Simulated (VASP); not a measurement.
Input of a VASP 6.6.1 run:

The input INCAR:

```
PREC = Accurate
ENCUT = 520
EDIFF = 1E-6
ISMEAR = 0
SIGMA = 0.15
LREAL = F
LASPH = T
NELM = 80
ALGO = Normal
ISIF = 2
LWAVE = F
LCHARG = F
GGA = PE
NBANDS = 12
```

KPOINTS

```
regular mesh
0
Gamma
  18 18 18
```

Contents of POSCAR:

```
Cd
1.0
    0.0000000000      2.6305945412      1.6551700853
    2.6305945412      0.0000000000      1.6551700853
    2.6305945412      2.6305945412      0.0000000000
Cd
1
Direct
    0.0000000000      0.0000000000      0.0000000000
```

Potentials or basis: VASP PAW PBE potentials, release 64 (Cd).

Launch:

```bash
$ cat potpaw_PBE.64/Cd/POTCAR > POTCAR
$ mpirun -np 1 vasp_std > vasp.out
```

(1) Estimate the band gap on the k mesh.

(2) Predict the pressure.

## Answers

(1) zero (bands 6 and 7 overlap by 4.43 eV).

(2) 0.9 GPa.

Run time: the PBE single point behind this took 34 s (wall time) on one MPI rank of Intel Xeon 6975P-C (Granite Rapids). The host was shared with other jobs.
